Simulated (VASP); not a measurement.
Runs of VASP 6.6.1 on TiAl3. The structure is that of space group I4/mmm (No. 139), or close to it. The cells are those of the table. 

```tsv
cell	cutoff (eV)	further INCAR settings	second try	gap on the mesh (eV)	pressure (GPa)
a = 5.266 Å, angles 138.4, 138.4, 60.3°, 4 atoms	520	ALGO = Fast; EDIFF = 1e-07; NBANDS = 18	-	none	-4.3
a = 5.209 Å, angles 137.5, 137.5, 61.7°, 4 atoms	520	ALGO = Fast; EDIFF = 1e-06; NBANDS = 18	-	none	-4.8
a = 4.953 Å, angles 133.0, 133.0, 68.6°, 4 atoms	520	ALGO = Fast; EDIFF = 1e-07; NBANDS = 18	-	none	(b)
a = 5.000 Å, angles 133.9, 133.9, 67.2°, 4 atoms	550	ALGO = All; EDIFF = 1e-06; NBANDS = 18	not_converged	none	(a)
a = 5.050 Å, angles 134.8, 134.8, 65.8°, 4 atoms	520	ALGO = Fast; EDIFF = 1e-06; NBANDS = 18	-	none	-5.4
```

Alike in all rows: task single point; level LDA; potentials or basis VASP PAW LDA potentials, release 64 (Ti_sv, Al); no spin polarisation; k mesh 16 × 16 × 16; smearing gaussian 0.15 eV.

Estimate the missing entries.

(a) -5.3; (b) -5.1.

Caveats: the stress differs along the axes, from -14 to 0 GPa (at least some runs); the stress differs along the axes, from -11 to -2 GPa (at least some runs); the stress differs along the axes, from -9 to 3 GPa (at least some runs); the stress differs along the axes, from -8 to 1 GPa (at least some runs); the cell stands under tension (at least some runs).

A gap of «none» marks levels without a gap at the run's occupations.

Run times: 5 timed runs behind this (LDA single point; inputs of 4 atoms) took 2.1 to 43 min of wall time each (median 22 min), on 1 to 4 MPI ranks of AMD EPYC 7R13 (Zen 3) or Intel Xeon Platinum 8488C (Sapphire Rapids). Launch command of the longest: `mpirun -np 1 vasp_std > vasp.out`. The hosts were shared, so the times are rough.
